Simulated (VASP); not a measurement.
# Ni (C2/c) in VASP: further runs

Ni is run at these levels: LDA; tasks: single point.

All numbers are computed with VASP 6.6.1; they aren't measurements. Logs are shortened: lines on timing, memory, paths and dates and some standing lists are left out, and cuts for length are marked.

## Step 1: The cell of the first run

The typed cell holds 2 atoms: a = 4.051 Å, b = 4.051 Å, c = 2.319 Å, α = 97.87°, β = 97.87°, γ = 147.46°.

## Step 2: Single point, LDA (volume scaled by 0.88)

The input, INCAR:

```
  PREC = Accurate
  ENCUT = 520
  EDIFF = 1E-7
  ISMEAR = -1
  SIGMA = 0.1
  LREAL = F
  LASPH = T
  NELM = 60
  ALGO = Normal
  ISIF = 2
  LWAVE = F
  LCHARG = F
  GGA = CA
  NBANDS = 17
```

The input, KPOINTS:

```
regular mesh
0
Gamma
  17 17 17
```

The input, POSCAR:

```
Ni
1.0
   -2.7492890929      2.7496830086      1.1347907913
    2.7496830086     -2.7492890929      1.1347907913
    1.4299730726      1.4299730726     -1.1340693340
Ni
2
Direct
    0.0000233866      0.9999766134      1.0000000000
    0.7499766134      0.2500233866      0.5000000000
```

Potentials or basis: VASP PAW LDA potentials, release 64 (Ni).

Command:

```sh
cat potpaw_LDA.64/Ni/POTCAR > POTCAR
mpirun -np 1 vasp_std > vasp.out
```

OUTCAR:

```text
PREC = Accurate
   ENCUT = 520
   EDIFF = 1E-7
   ISMEAR = -1
   LREAL = F
   LASPH = T
   NELM = 60
   ISIF = 2
   GGA = CA

 ion  position               nearest neighbor table
   1  0.000  1.000  0.000-   2 2.26   2 2.26   2 2.26   2 2.26   2 2.77   2 2.77   2 2.78   2 2.78

   2  0.750  0.250  0.500-   1 2.26   1 2.26   1 2.26   1 2.26   1 2.77   1 2.77   1 2.78   1 2.78

  LATTYP: Found a base centered monoclinic cell.
 ALAT       =     2.2695816510
 B/A-ratio  =     3.4264997348
 C/A-ratio  =     1.0215840250
 COS(beta)  =    -0.4889107171

  Lattice vectors:

 A1 = (  -2.7492890929,   2.7496830086,   1.1347907913)
 A2 = (   2.7496830086,  -2.7492890929,   1.1347907913)
 A3 = (   1.4299730726,   1.4299730726,  -1.1340693340)

Analysis of symmetry for initial positions (statically):
=====================================================================
 Subroutine PRICEL returns:
 Original cell was already a primitive cell.

 Routine SETGRP: Setting up the symmetry group for a
 base centered monoclinic supercell.

 Subroutine GETGRP returns: Found  4 space group operations
 (whereof  2 operations were pure point group operations)
 out of a pool of  4 trial point group operations.

The static configuration has the point symmetry C_2 .
 The point group associated with its full space group is C_2h.

Analysis of symmetry for dynamics (positions and initial velocities):
=====================================================================
 Subroutine PRICEL returns:
 Original cell was already a primitive cell.

 Routine SETGRP: Setting up the symmetry group for a
 base centered monoclinic supercell.

 Subroutine GETGRP returns: Found  4 space group operations
 (whereof  2 operations were pure point group operations)
 out of a pool of  4 trial point group operations.

The dynamic configuration has the point symmetry C_2 .
 The point group associated with its full space group is C_2h.

 Subroutine INISYM returns: Found  4 space group operations
 (whereof  2 operations are pure point group operations),
 and found     1 'primitive' translations

----------------------------------------------------------------------------------------

                                     Primitive cell

  volume of cell :      17.8490

  direct lattice vectors                    reciprocal lattice vectors
    -2.749289093  2.749683009  1.134790791     0.083767187  0.265619356  0.440549209
     2.749683009 -2.749289093  1.134790791     0.265619356  0.083767187  0.440549209
     1.429973073  1.429973073 -1.134069334     0.349608811  0.349608811 -0.000121358

  length of vectors
     4.050567529  4.050567529  2.318568358     0.521204556  0.521204556  0.494421537

  position of ions in fractional coordinates (direct lattice)
     0.000023387  0.999976613  1.000000000
     0.749976613  0.250023387  0.500000000

  ion indices of the primitive-cell ions
   primitive index   ion index
                 1           1
                 2           2

----------------------------------------------------------------------------------------

 KPOINTS: regular mesh

Automatic generation of k-mesh.
 Grid dimensions read from file:
 generate k-points for:   17   17   17

 Generating k-lattice:

  Cartesian coordinates                     Fractional coordinates (reciprocal lattice)
     0.004927482  0.015624668  0.025914659     0.058823529  0.000000000 -0.000000000
     0.015624668  0.004927482  0.025914659     0.000000000  0.058823529 -0.000000000
     0.020565224  0.020565224 -0.000007139     0.000000000  0.000000000  0.058823529

  Length of vectors
     0.030659092  0.030659092  0.029083620

  Shift w.r.t. Gamma in fractional coordinates (k-lattice)
     0.000000000  0.000000000  0.000000000

 Subroutine IBZKPT returns following result:
 ===========================================

 Found   1305 irreducible k-points:

 Following reciprocal coordinates:
            Coordinates               Weight
  0.000000  0.000000  0.000000      1.000000
  0.058824  0.000000  0.000000      4.000000
  0.117647 -0.000000  0.000000      4.000000
  0.176471 -0.000000  0.000000      4.000000
  0.235294 -0.000000  0.000000      4.000000
  0.294118  0.000000  0.000000      4.000000
[... 16 lines left out ...]
 -0.176471  0.058824 -0.000000      4.000000
 -0.117647  0.058824  0.000000      4.000000
 [... further k-points ...]
   k-points           NKPTS =   1305   k-points in BZ     NKDIM =   1305   number of bands    NBANDS=     17
   number of dos      NEDOS =    301   number of ions     NIONS =      2
   total plane-waves  NPLWV =  16200
   dimension x,y,z NGX =    30 NGY =   30 NGZ =   18
   dimension x,y,z NGXF=    60 NGYF=   60 NGZF=   36
   ions per type =               2
   NGX,Y,Z   is equivalent  to a cutoff of  12.31, 12.31, 12.91 a.u.
   NGXF,Y,Z  is equivalent  to a cutoff of  24.63, 24.63, 25.81 a.u.
 SYSTEM =  unknown system
   PREC   = accura    normal or accurate (medium, high low for compatibility)
   ISTART =      0    job   : 0-new  1-cont  2-samecut
   ICHARG =      2    charge: 1-file 2-atom 10-const
   ISPIN  =      1    spin polarized calculation?
   LNONCOLLINEAR =      F non collinear calculations
   LSORBIT =      F    spin-orbit coupling
   LASPH  =      T    aspherical Exc in radial PAW
   ENCUT  =  520.0 eV  38.22 Ry    6.18 a.u.   7.53  7.53  4.31*2*pi/ulx,y,z
   NELM   =     60;   NELMIN=  2; NELMDL= -5     # of ELM steps
   EDIFF  = 0.1E-06   stopping-criterion for ELM
   LREAL  =      F    real-space projection
   EDIFFG = 0.1E-05   stopping-criterion for IOM
   NSW    =      0    number of steps for IOM
   IBRION =     -1    ionic relax: 0-MD 1-quasi-New 2-CG
   NFREE  =      0    steps in history (QN), initial steepest desc. (CG)
   ISIF   =      2    stress and relaxation
   ISYM   =      2    0-nonsym 1-usesym 2-fastsym
   POTIM  = 0.5000    time-step for ionic-motion
   TEBEG  =    0.0;   TEEND  =   0.0 temperature during run
   PSTRESS=    0.0 pullay stress
   NELECT =      20.0000    total number of electrons
   NUPDOWN=      -1.0000    fix difference up-down
   EMIN   =  10.00;   EMAX   =-10.00  energy-range for DOS
   EFERMI =   0.00;   METHOD = LEGACY
   ISMEAR =    -1;   SIGMA  =   0.10  broadening in eV -4-tet -1-fermi 0-gaus
   EFERMI_NEDOS =   21; number of points for ismear=-14 and -15
   IALGO  =     38    algorithm
   IMIX   =      4    mixing-type and parameters
     AMIX     =   0.40;   BMIX     =  1.00
     AMIX_MAG =   1.60;   BMIX_MAG =  1.00
  volume/ion in A,a.u.               =       8.92        60.23
  Fermi-wavevector in a.u.,A,eV,Ry     =   1.700382  3.213256 39.338513  2.891299
  Thomas-Fermi vector in A             =   2.780527
   LORBIT       =      0    0 simple, 1 ext, 2 COOP (PROOUT), +10 PAW based schemes
   GGA     = CA    functional components
   LHFCALC =     F    Hartree Fock is set to
   AEXX    =    0.0000 exact exchange contribution
   IVDW    =     0    specifies the selected vdW correction
   LEPSILON=     F    determine dielectric tensor
   LRPA    =     F    only Hartree local field effects (RPA)
 non-spin polarized calculation
  energy-cutoff  :      520.00
  volume of cell :       17.85
 maximum number of plane-waves:       499
 NGX is ok and might be reduce to    30
   NGX = 15   NGY = 15   NGZ =  9

 number of electron      20.0000012 magnetization

 Free energy of the ion-electron system (eV)
  ---------------------------------------------------
  ext. energy  EPLUGINS =         0.00000000
  ---------------------------------------------------
  free energy    TOTEN  =       -12.72696258 eV

  energy without entropy =      -12.58705538  energy(sigma->0) =      -12.65700898

 E-fermi :  12.0879     XC(G=0): -14.8184

 val. band max:       12.0873973177   @ k =   0.4118  -0.0000   0.4118
 cond. band min:      12.0878776059   @ k =   0.4118   0.2941   0.4118
 fundamental gap:      0.0004802882
 Fermi energy:        12.0878666919

 k-point     1 :       0.0000    0.0000    0.0000
  band No.  band energies     occupation
      1       1.7731      2.00000
      2       6.3838      2.00000
      3       8.9915      2.00000
      4       9.4334      2.00000
      5       9.9794      2.00000
      6       9.9924      2.00000
[... 9 lines left out ...]
     16      39.5287      0.00000
     17      42.3853      0.00000

 k-point     2 :       0.0588    0.0000    0.0000
  band No.  band energies     occupation
      1       1.9279      2.00000
      2       6.4801      2.00000
      3       9.0274      2.00000
      4       9.4737      2.00000
      5       9.9270      2.00000
      6       9.9563      2.00000
[... 9 lines left out ...]
     16      38.7249      0.00000
     17      40.6796      0.00000

 k-point     3 :       0.1176   -0.0000    0.0000
  band No.  band energies     occupation
      1       2.3831      2.00000
      2       6.7469      2.00000
      3       9.0690      2.00000
      4       9.4971      2.00000
      5       9.5365      2.00000
      6       9.8002      2.00000
[... 9 lines left out ...]
     16      37.5538      0.00000
     17      39.2226      0.00000

 k-point     4 :       0.1765   -0.0000    0.0000
  band No.  band energies     occupation
      1       3.1088      2.00000
      2       7.1063      2.00000
      3       8.6583      2.00000
      4       9.2072      2.00000
      5       9.4732      2.00000
      6       9.6578      2.00000
[... 9 lines left out ...]
     16      35.7602      0.00000
     17      38.1761      0.00000
[... 343 lines left out ...]
      1       3.2462      2.00000
      2       7.0367      2.00000
      3       8.6170      2.00000
      4       9.0818      2.00000
      5       9.4457      2.00000
      6       9.7138      2.00000
[... 9 lines left out ...]
     16      35.8586      0.00000
     17      37.8336      0.00000

 k-point    23 :      -0.1765    0.0588   -0.0000
  band No.  band energies     occupation
      1       2.4922      2.00000
      2       6.6924      2.00000
      3       9.0085      2.00000
      4       9.4162      2.00000
      5       9.5259      2.00000
      6       9.7722      2.00000
[... 9 lines left out ...]
     16      37.5195      0.00000
     17      38.5389      0.00000

 k-point    24 :      -0.1176    0.0588    0.0000
  band No.  band energies     occupation
      1       2.0027      2.00000
      2       6.4423      2.00000
      3       8.9945      2.00000
      4       9.4701      2.00000
      5       9.9294      2.00000
      6       9.9852      2.00000
[... 9 lines left out ...]
     16      38.3582      0.00000
     17      40.4006      0.00000

 [... further k-points ...]
[... 5 lines left out ...]
  --------------------------------------------------------------------------------------
  -------------------------------------------------------------------------------------
  Total        4.8151457      4.8151457      4.6727979      0.0834684     -0.0066341     -0.0066341
  in kB      432.2202035    432.2202035    419.4426908      7.4923475     -0.5954930     -0.5954917
  external PRESSURE =     427.9610326 kB  Pullay stress =       0.0000000 kB

 VOLUME and BASIS-vectors are now :
 -----------------------------------------------------------------------------
  energy-cutoff  :      520.00
  volume of cell :       17.85
      direct lattice vectors                 reciprocal lattice vectors
    -2.749289093  2.749683009  1.134790791     0.083767187  0.265619356  0.440549209
     2.749683009 -2.749289093  1.134790791     0.265619356  0.083767187  0.440549209
     1.429973073  1.429973073 -1.134069334     0.349608811  0.349608811 -0.000121358

 POSITION                                       TOTAL-FORCE (eV/Angst)
 -----------------------------------------------------------------------------------
      2.74955     -2.74916      1.13479         0.002951     -0.002951      0.000000
     -0.65943      2.08980      0.56776        -0.002951      0.002951     -0.000000
 -----------------------------------------------------------------------------------
    total drift:                               -0.000000     -0.000000      0.000000

  FREE ENERGIE OF THE ION-ELECTRON SYSTEM (eV)
  ---------------------------------------------------
  free  energy   TOTEN  =       -12.7269625798 eV

  energy  without entropy=      -12.5870553799  energy(sigma->0) =      -12.65700898
```

It took 5.4 min on 1 thread of AMD EPYC 7R13 (Zen 3), shared host; peak memory 0.39 GiB.

Results:

| Quantity | Value |
| --- | --- |
| Free energy | -12.7270 eV |
| Pressure | 42.8 GPa |
| Largest force | 0.004 eV/Å |
| Band gap on the k mesh | zero (band 10 reaches 12.39 eV, above the bottom of band 11 at 11.40 eV) |

Forces on the atoms (eV/Å):
```
Ni   0.003 -0.003  0.000
Ni  -0.003  0.003  0.000
```

Caveat: the run has no spin polarisation. Spin polarisation is off, so any magnetic state and its effect on volume and gap are missing.

(Continued in part 2 of 2.)
